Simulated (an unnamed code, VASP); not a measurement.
**One calculation of S, two programs**

```
S
1.0
    -2.35072    2.35072    2.23109
     2.35072   -2.35072    2.23109
     2.35072    2.35072   -2.23109
S
3
Direct
  0.75000 0.25000 0.50000
  0.25000 0.75000 0.50000
  0.50000 0.50000 0.00000
```

Alike in both runs: task relaxation of cell and atoms; functional PBE; k mesh 6 × 6 × 6; occupations gaussian, width 0.1 eV; no spin polarisation.

```csv
,VASP,unnamed code
version,VASP 6.6.1,unnamed code
potentials or method,"VASP PAW PBE potentials, release 64 (S)","scalar-relativistic, plane waves, PAW"
plane-wave cutoff (eV),600,420
valence electrons in the cell,18,18
```

The unnamed code gave:

* gap on the k mesh at the Fermi level, each at its own relaxed structure (eV): none
* relaxed volume (Å³/atom): 18.90
* relaxed length of the cell vector where the two differ most in proportion (Å): 4.195

**Question.** What did VASP give for the same quantities?

**Answer.** gap on the k mesh at the Fermi level, each at its own relaxed structure (eV): none; relaxed volume (Å³/atom): 18.87; relaxed length of the cell vector where the two differ most in proportion (Å): 4.193.

A gap of «none» marks a metal or a gap that the smearing closes.

Cost of the runs:

|  | VASP | unnamed code |
| --- | --- | --- |
| wall time | not given | 12 s |
| run on | 1 core | 1 thread |
| processor | Intel Xeon 8259CL | Arm Neoverse N1 |
| launch command | `mpirun -np 1 vasp_std > vasp.out` | `dft run input.yaml --threads 1 --pin off --max-ram 2560MiB --backend cpu --events-out ev --progress --plain --runs-dir out` |

Each run was timed once on a host shared with other jobs, which can slow it. The unnamed code's time covers its whole relaxation, of 5 steps. The unnamed code was a development build.
